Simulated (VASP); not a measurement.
Ta2N, 3 atoms in the cell. The structure is trigonal, space group P-3m1 (No. 164). The conventional cell has a = 3.113 Å, b = 3.113 Å, c = 4.870 Å, α = 90.00°, β = 90.00°, γ = 120.00°. Ta (site symmetry 3m) has 3 N at 2.18 Å and 12 Ta at 3.00 to 3.11 Å within 3.2 Å. N (site symmetry -3m) has 6 Ta at 2.18 Å within 2.9 Å. 

| Item | Value |
| --- | --- |
| Program | VASP 6.6.1 |
| Task | single point |
| Functional | LDA |
| Potentials or basis | VASP PAW LDA potentials, release 64 (Ta_pv, N) |
| Cutoff | 520 eV |
| k mesh | 8 × 8 × 5 |
| Occupations | methfessel-paxton, width 0.1 eV |
| Spin | no spin polarisation |
| Dipole correction | no |
| Further INCAR settings | ALGO = Normal; EDIFF = 1e-06; NBANDS = 20 |

Potentials or basis: VASP PAW LDA potentials, release 64 (Ta_pv, N).

Run with:

```console
$ cat potpaw_LDA.64/Ta_pv/POTCAR potpaw_LDA.64/N/POTCAR > POTCAR
$ mpirun -np 1 vasp_std > vasp.out
```

Hardware: 1 thread of AMD EPYC 7R13 Processor (Zen 3) (shared host).

Estimate the wall time of this run.

Wall time 26 s on 1 thread of AMD EPYC 7R13 Processor (Zen 3), with other jobs on the host, peak memory 0.13 GiB. Counts: scf iterations 14, k points 40.
